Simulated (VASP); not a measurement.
# HfO2 in VASP: a series of runs

The runs below take HfO2 through single point, with PBEsol.

Everything below comes from runs of VASP 6.6.1. Logs are shortened: lines on timing, memory, paths and dates and some standing lists are left out, and cuts for length are marked.

## (1) The cell of the first run

The cell holds a slab with vacuum, 3 atoms: a = 3.219 Å, b = 3.219 Å, c = 29.007 Å, α = 90.00°, β = 90.00°, γ = 120.00°.

## (2) Single point, PBEsol

INCAR reads:

```
PREC     = Accurate       # precision mode
ENCUT    = 520            # plane-wave cutoff, eV
EDIFF    = 1E-7           # SCF threshold, eV
ISMEAR   = 0              # smearing method
SIGMA    = 0.02           # smearing width, eV
LREAL    = F              # projectors in reciprocal space
LASPH    = T              # aspherical terms in the spheres
NELM     = 80             # most SCF steps
ALGO     = Normal         # electronic algorithm
ISIF     = 2              # what is computed and relaxed
LWAVE    = F              # write WAVECAR
LCHARG   = T              # write CHGCAR
LDIPOL   = T            
IDIPOL   = 3            
DIPOL    = 0.5 0.5 0.310
GGA      = PS             # functional
LELF     = T              # ELF
LVHAR    = T            
LVACPOTAV= T            
NBANDS   = 18             # bands
```

KPOINTS reads:

```
Automatic mesh
0
Gamma
  12 12 1
```

POSCAR reads:

```
HfO2
1.0
    3.2187673932      0.0000002940      0.0000000000
   -1.6093839512      2.7875341843      0.0000000000
    0.0000000000      0.0000000000     29.0067671200
Hf O
1 2
Direct
    0.3333333333      0.6666666667      0.3102724258
    0.6666666667      0.3333333333      0.3435463322
    0.0000000000      0.0000000000      0.2769985194
```

Potentials or basis: VASP PAW PBE potentials, release 64 (Hf_pv, O).

On the command line:

```sh
cat potpaw_PBE.64/Hf_pv/POTCAR potpaw_PBE.64/O/POTCAR > POTCAR
mpirun -np 1 vasp_std > vasp.out
```

OUTCAR:

```text
PREC = Accurate
   ENCUT = 520
   EDIFF = 1E-7
   ISMEAR = 0
   LREAL = F
   LASPH = T
   NELM = 80
   ISIF = 2
   GGA = PS

 ion  position               nearest neighbor table
   1  0.333  0.667  0.310-   2 2.09   3 2.09   2 2.09   3 2.09   3 2.09   2 2.09
   2  0.667  0.333  0.344-   1 2.09   1 2.09   1 2.09
   3  0.000  0.000  0.277-   1 2.09   1 2.09   1 2.09

  LATTYP: Found a hexagonal cell.
 ALAT       =     3.2187673932
 C/A-ratio  =     9.0117624471

  Lattice vectors:

 A1 = (   3.2187673932,   0.0000002940,   0.0000000000)
 A2 = (  -1.6093839512,   2.7875341843,   0.0000000000)
 A3 = (   0.0000000000,   0.0000000000,  29.0067671200)

Analysis of symmetry for initial positions (statically):
=====================================================================
 Subroutine PRICEL returns:
 Original cell was already a primitive cell.

 Routine SETGRP: Setting up the symmetry group for a
 hexagonal supercell.

 Subroutine GETGRP returns: Found 12 space group operations
 (whereof  6 operations were pure point group operations)
 out of a pool of 24 trial point group operations.

The static configuration has the point symmetry C_3v.
 The point group associated with its full space group is D_3d.

Analysis of symmetry for dynamics (positions and initial velocities):
=====================================================================
 Subroutine PRICEL returns:
 Original cell was already a primitive cell.

 Routine SETGRP: Setting up the symmetry group for a
 hexagonal supercell.

 Subroutine GETGRP returns: Found 12 space group operations
 (whereof  6 operations were pure point group operations)
 out of a pool of 24 trial point group operations.

The dynamic configuration has the point symmetry C_3v.
 The point group associated with its full space group is D_3d.

 Subroutine INISYM returns: Found 12 space group operations
 (whereof  6 operations are pure point group operations),
 and found     1 'primitive' translations

----------------------------------------------------------------------------------------

                                     Primitive cell

  volume of cell :     260.2610

  direct lattice vectors                    reciprocal lattice vectors
     3.218767393  0.000000294  0.000000000     0.310677916  0.179370017  0.000000000
    -1.609383951  2.787534184  0.000000000    -0.000000033  0.358739976  0.000000000
     0.000000000  0.000000000 29.006767120     0.000000000  0.000000000  0.034474714

  length of vectors
     3.218767393  3.218767393 29.006767120     0.358739976  0.358739976  0.034474714

  position of ions in fractional coordinates (direct lattice)
     0.333333333  0.666666667  0.310272426
     0.666666667  0.333333333  0.343546332
     0.000000000  0.000000000  0.276998519

  ion indices of the primitive-cell ions
   primitive index   ion index
                 1           1
                 2           2
                 3           3

----------------------------------------------------------------------------------------

 KPOINTS: Automatic mesh

Automatic generation of k-mesh.
 Grid dimensions read from file:
 generate k-points for:   12   12    1

 Generating k-lattice:

  Cartesian coordinates                     Fractional coordinates (reciprocal lattice)
     0.025889826  0.014947501  0.000000000     0.083333333  0.000000000  0.000000000
    -0.000000003  0.029894998  0.000000000    -0.000000000  0.083333333  0.000000000
     0.000000000  0.000000000  0.034474714     0.000000000  0.000000000  1.000000000

  Length of vectors
     0.029894998  0.029894998  0.034474714

  Shift w.r.t. Gamma in fractional coordinates (k-lattice)
     0.000000000  0.000000000  0.000000000

 Subroutine IBZKPT returns following result:
 ===========================================

 Found     19 irreducible k-points:

 Following reciprocal coordinates:
            Coordinates               Weight
  0.000000  0.000000  0.000000      1.000000
  0.083333  0.000000  0.000000      6.000000
  0.166667  0.000000  0.000000      6.000000
  0.250000  0.000000  0.000000      6.000000
  0.333333  0.000000  0.000000      6.000000
  0.416667  0.000000  0.000000      6.000000
[... 11 lines left out ...]
  0.333333  0.250000  0.000000     12.000000
  0.333333  0.333333  0.000000      2.000000
   k-points           NKPTS =     19   k-points in BZ     NKDIM =     19   number of bands    NBANDS=     18
   number of dos      NEDOS =    301   number of ions     NIONS =      3
   total plane-waves  NPLWV = 124416
   dimension x,y,z NGX =    24 NGY =   24 NGZ =  216
   dimension x,y,z NGXF=    48 NGYF=   48 NGZF=  432
   ions per type =               1   2
   NGX,Y,Z   is equivalent  to a cutoff of  12.40, 12.40, 12.38 a.u.
   NGXF,Y,Z  is equivalent  to a cutoff of  24.79, 24.79, 24.76 a.u.
 SYSTEM =  unknown system
   PREC   = accura    normal or accurate (medium, high low for compatibility)
   ISTART =      0    job   : 0-new  1-cont  2-samecut
   ICHARG =      2    charge: 1-file 2-atom 10-const
   ISPIN  =      1    spin polarized calculation?
   LNONCOLLINEAR =      F non collinear calculations
   LSORBIT =      F    spin-orbit coupling
   LASPH  =      T    aspherical Exc in radial PAW
   ENCUT  =  520.0 eV  38.22 Ry    6.18 a.u.   5.98  5.98 53.93*2*pi/ulx,y,z
   NELM   =     80;   NELMIN=  2; NELMDL= -5     # of ELM steps
   EDIFF  = 0.1E-06   stopping-criterion for ELM
   LREAL  =      F    real-space projection
   EDIFFG = 0.1E-05   stopping-criterion for IOM
   NSW    =      0    number of steps for IOM
   IBRION =     -1    ionic relax: 0-MD 1-quasi-New 2-CG
   NFREE  =      0    steps in history (QN), initial steepest desc. (CG)
   ISIF   =      2    stress and relaxation
   ISYM   =      2    0-nonsym 1-usesym 2-fastsym
   POTIM  = 0.5000    time-step for ionic-motion
   TEBEG  =    0.0;   TEEND  =   0.0 temperature during run
   PSTRESS=    0.0 pullay stress
   NELECT =      22.0000    total number of electrons
   NUPDOWN=      -1.0000    fix difference up-down
   EMIN   =  10.00;   EMAX   =-10.00  energy-range for DOS
   EFERMI =   0.00;   METHOD = LEGACY
   ISMEAR =     0;   SIGMA  =   0.02  broadening in eV -4-tet -1-fermi 0-gaus
   EFERMI_NEDOS =   21; number of points for ismear=-14 and -15
   IALGO  =     38    algorithm
   IMIX   =      4    mixing-type and parameters
     AMIX     =   0.40;   BMIX     =  1.00
     AMIX_MAG =   1.60;   BMIX_MAG =  1.00
  volume/ion in A,a.u.               =      86.75       585.44
  Fermi-wavevector in a.u.,A,eV,Ry     =   0.718477  1.357724  7.023446  0.516209
  Thomas-Fermi vector in A             =   1.807425
   LORBIT       =      0    0 simple, 1 ext, 2 COOP (PROOUT), +10 PAW based schemes
   GGA     = PS    functional components
   LHFCALC =     F    Hartree Fock is set to
   AEXX    =    0.0000 exact exchange contribution
   IVDW    =     0    specifies the selected vdW correction
   LEPSILON=     F    determine dielectric tensor
   LRPA    =     F    only Hartree local field effects (RPA)
 non-spin polarized calculation
 Gauss-broadening in eV      SIGMA  =   0.02
  energy-cutoff  :      520.00
  volume of cell :      260.26
 maximum number of plane-waves:      7086
 NGX is ok and might be reduce to    24
   NGX = 11   NGY = 11   NGZ =107

 dipolmoment           0.000000      0.000000     -0.000039 electrons x Angstroem

 number of electron      22.0000009 magnetization

 dipolmoment           0.000000      0.000000      0.000001 electrons x Angstroem

 Free energy of the ion-electron system (eV)
  ---------------------------------------------------
  ext. energy  EPLUGINS =         0.00000000
  ---------------------------------------------------
  free energy    TOTEN  =       -31.01337528 eV

  energy without entropy =      -31.01337528  energy(sigma->0) =      -31.01337528

 E-fermi :  -6.4359     XC(G=0):  -1.9328

 val. band max:       -6.5838166626   @ k =   0.1667   0.1667   0.0000
 cond. band min:      -1.7079558272   @ k =   0.5000   0.0000   0.0000
 fundamental gap:      4.8758608354
 Fermi energy:        -6.4359388545

 k-point     1 :       0.0000    0.0000    0.0000
  band No.  band energies     occupation
      1     -35.5020      2.00000
      2     -35.0133      2.00000
      3     -35.0133      2.00000
      4     -23.6673      2.00000
      5     -21.6839      2.00000
      6     -10.2452      2.00000
[... 10 lines left out ...]
     17       1.4434      0.00000
     18       1.7330      0.00000

 k-point     2 :       0.0833    0.0000    0.0000
  band No.  band energies     occupation
      1     -35.4895      2.00000
      2     -35.0780      2.00000
      3     -35.0244      2.00000
      4     -23.5473      2.00000
      5     -21.7589      2.00000
      6     -10.2106      2.00000
[... 10 lines left out ...]
     17       1.5715      0.00000
     18       1.8480      0.00000

 k-point     3 :       0.1667    0.0000    0.0000
  band No.  band energies     occupation
      1     -35.4559      2.00000
      2     -35.2484      2.00000
      3     -35.0548      2.00000
      4     -23.2308      2.00000
      5     -21.9484      2.00000
      6     -10.1138      2.00000
[... 10 lines left out ...]
     17       1.9653      0.00000
     18       2.1959      0.00000

 k-point     4 :       0.2500    0.0000    0.0000
  band No.  band energies     occupation
      1     -35.4822      2.00000
      2     -35.3966      2.00000
      3     -35.0960      2.00000
      4     -22.8664      2.00000
      5     -22.1277      2.00000
      6     -10.0722      2.00000
[... 270 lines left out ...]
      4     -22.4474      2.00000
      5     -22.1339      2.00000
      6     -10.0259      2.00000
[... 10 lines left out ...]
     17       4.5446      0.00000
     18       4.7681      0.00000

 k-point    18 :       0.3333    0.2500    0.0000
  band No.  band energies     occupation
      1     -35.7208      2.00000
      2     -35.4583      2.00000
      3     -35.2893      2.00000
      4     -22.4501      2.00000
      5     -22.0502      2.00000
      6     -10.0445      2.00000
[... 10 lines left out ...]
     17       5.0621      0.00000
     18       5.8217      0.00000

 k-point    19 :       0.3333    0.3333    0.0000
  band No.  band energies     occupation
      1     -35.6073      2.00000
      2     -35.6073      2.00000
      3     -35.2844      2.00000
      4     -22.2358      2.00000
      5     -22.2358      2.00000
      6      -9.5585      2.00000
[... 10 lines left out ...]
     17       5.6050      0.00000
     18       6.4739      0.00000

------------------------ aborting loop because EDIFF is reached ----------------------------------------

 vacuum level on the upper side and lower side of the slab       (xc-potential included)        -0.093        -0.091

  FORCE on cell =-STRESS in cart. coord.  units (eV):
  Direction    XX          YY          ZZ          XY          YZ          ZX
  --------------------------------------------------------------------------------------
  -------------------------------------------------------------------------------------
  Total       -0.7104671     -0.7104671     -0.4210046     -0.0000000      0.0000000      0.0000000
  in kB       -4.3736640     -4.3736640     -2.5917211     -0.0000000      0.0000000      0.0000000
  external PRESSURE =      -3.7796830 kB  Pullay stress =       0.0000000 kB

 VOLUME and BASIS-vectors are now :
 -----------------------------------------------------------------------------
  energy-cutoff  :      520.00
  volume of cell :      260.26
      direct lattice vectors                 reciprocal lattice vectors
     3.218767393  0.000000294  0.000000000     0.310677916  0.179370017  0.000000000
    -1.609383951  2.787534184  0.000000000    -0.000000033  0.358739976  0.000000000
     0.000000000  0.000000000 29.006767120     0.000000000  0.000000000  0.034474714

 POSITION                                       TOTAL-FORCE (eV/Angst)
 -----------------------------------------------------------------------------------
     -0.00000      1.85836      9.00000        -0.000000      0.000000     -0.000000
      1.60938      0.92918      9.96517        -0.000000      0.000000     -0.192235
      0.00000      0.00000      8.03483         0.000000     -0.000000      0.192235
 -----------------------------------------------------------------------------------
    total drift:                               -0.000000      0.000000      0.000025

  FREE ENERGIE OF THE ION-ELECTRON SYSTEM (eV)
  ---------------------------------------------------
  free  energy   TOTEN  =       -31.0133752786 eV

  energy  without entropy=      -31.0133752786  energy(sigma->0) =      -31.01337528

 vacuum level on the upper side and lower side of the slab         1.387         1.387
```

Run time: 93 s. Hardware: 1 thread of Intel Xeon Platinum 8488C (Sapphire Rapids), shared host; peak memory 0.38 GiB.

What came out:

- Free energy: -31.0134 eV
- Largest force: 0.192 eV/Å
- Band gap on the k mesh: 4.88 eV (least direct gap 5.12 eV)
- Ionisation potential of the upper face: 7.97 eV

Forces on the atoms (eV/Å):
```
Hf   0.000  0.000  0.000
O    0.000  0.000 -0.192
O    0.000  0.000  0.192
```

Caveat: the PAW data sets were made with another functional, which shifts forces and pressure a little; spin-orbit coupling is left out, which moves the levels of the heavy elements.

## (3) Single point, PBEsol

INCAR reads:

```
SYSTEM = HfO2
  PREC = Accurate
  ENCUT = 520
  EDIFF = 1E-6
  ISMEAR = 0
  SIGMA = 0.02
  LREAL = .FALSE.
  LASPH = .TRUE.
  NELM = 100
  ALGO = Normal
  ISIF = 2
  LWAVE = .FALSE.
  LCHARG = .TRUE.
  LDIPOL = .TRUE.
  IDIPOL = 3
  DIPOL = 0.5 0.5 0.310
  GGA = PS
  LELF = .TRUE.
  LVHAR = .TRUE.
  LVACPOTAV = .TRUE.
  NBANDS = 18
```

KPOINTS reads:

```
regular mesh
0
G
  12 12 1
  0 0 0
```

POSCAR is that of step 2.

Potentials or basis: VASP PAW PBE potentials, release 64 (Hf_pv, O).

On the command line:

```sh
cat potpaw_PBE.64/Hf_pv/POTCAR potpaw_PBE.64/O/POTCAR > POTCAR
mpirun -np 1 vasp_std > vasp.out
```

Wall time 87 s (1 thread of Intel Xeon Platinum 8488C (Sapphire Rapids), shared host); peak memory 0.38 GiB.

It converged, with:

```yaml
Free_energy: -31.0134 eV
Largest_force: 0.192 eV/Å
Band_gap_on_the_k_mesh: 4.88 eV (least direct gap 5.12 eV)
```

Forces on the atoms (eV/Å):
```
Hf   0.000  0.000  0.000
O    0.000  0.000 -0.192
O    0.000  0.000  0.192
```

Levels at points of the mesh, in eV from the valence-band top:
```csv
k point,band 9,band 10,band 11,band 12,band 13,band 14
"(0.00, 0.00, 0.00)",-0.67,-0.24,-0.24,5.17,5.17,5.64
"(0.50, 0.00, 0.00)",-1.32,-0.96,-0.42,4.88,6.15,7.26
```

Caveat: the PAW data sets were made with another functional, which shifts forces and pressure a little; spin-orbit coupling is left out, which moves the levels of the heavy elements.
